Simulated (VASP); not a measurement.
A run of VASP 6.6.1:

Contents of INCAR:

```
SYSTEM = GaAs
ALGO     = Normal         ! electronic algorithm
EDIFF    = 1E-6           ! SCF threshold, eV
ENCUT    = 500            ! plane-wave cutoff, eV
GGA      = PS             ! functional
GGA_COMPAT= .FALSE.      
ISIF     = 2              ! what is computed and relaxed
ISMEAR   = 0              ! smearing method
LASPH    = .TRUE.         ! aspherical terms in the spheres
LCHARG   = .FALSE.        ! write CHGCAR
LREAL    = .FALSE.        ! projectors in reciprocal space
LWAVE    = .FALSE.        ! write WAVECAR
NBANDS   = 16             ! bands
NELM     = 120            ! most SCF steps
PREC     = Accurate       ! precision mode
SIGMA    = 0.01           ! smearing width, eV
```

File KPOINTS:

```
k-points
0
G
  6 6 6
  0 0 0
```

File POSCAR:

```
GaAs
1.0
   -0.0276843385      2.8301291542      2.8301291542
    2.8301291542     -0.0276843385      2.8301291542
    2.8301291542      2.8301291542     -0.0276843385
Ga As
1 1
Direct
   -0.0006773503     -0.0006773503     -0.0006773503
    0.2506773503      0.2506773503      0.2506773503
```

Potentials or basis: VASP PAW PBE potentials, release 64 (Ga_d, As).

Command:

```bash
$ cat potpaw_PBE.64/Ga_d/POTCAR potpaw_PBE.64/As/POTCAR > POTCAR
$ mpirun -np 1 vasp_std > vasp.out
```

Hardware: 1 thread of Intel(R) Xeon(R) Platinum 8375C CPU @ 2.90GHz (Ice Lake), on a shared host.

How long does it take, and how much memory?

Wall time 17 s on 1 thread of Intel(R) Xeon(R) Platinum 8375C CPU @ 2.90GHz (Ice Lake), with other jobs on the host, peak memory 0.17 GiB. Counts: scf iterations 12, k points 32.
